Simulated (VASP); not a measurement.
Fe, 1 atom in the cell. It takes space group Fmmm (No. 69, orthorhombic). The conventional cell has a = 2.997 Å, b = 3.883 Å, c = 3.930 Å, α = 90.00°, β = 90.00°, γ = 90.00°. Within 3.2 Å of Fe (site symmetry mmm) lie 14 Fe at 2.45 to 3.00 Å. 

```yaml
Program: VASP 6.6.1
Task: single point
Functional: PBEsol
Potentials_or_basis: VASP PAW PBE potentials, release 64 (Fe)
Cutoff: 520 eV
k_mesh: 11 × 11 × 11
Occupations: fermi-dirac, width 0.05 eV
Spin: collinear spin, ferromagnetic start
Starting_moments: "[1.5] μB"
Fixed_moment: 1.5 μB
Dipole_correction: no
Further_INCAR_settings: ALGO = Normal; EDIFF = 1e-06; NBANDS = 14
```

Potentials or basis: VASP PAW PBE potentials, release 64 (Fe).

Launch:

```bash
$ cat potpaw_PBE.64/Fe/POTCAR > POTCAR
$ mpirun -np 1 vasp_std > vasp.out
```

Hardware: 1 thread of Intel(R) Xeon(R) Platinum 8559C (Emerald Rapids) (shared host).

**Question.** Estimate the wall time of this run.

**Answer.** It took 33 s on 1 thread of Intel(R) Xeon(R) Platinum 8559C (Emerald Rapids) (shared host), peak memory 0.17 GiB. Counts: scf iterations 13, k points 216.
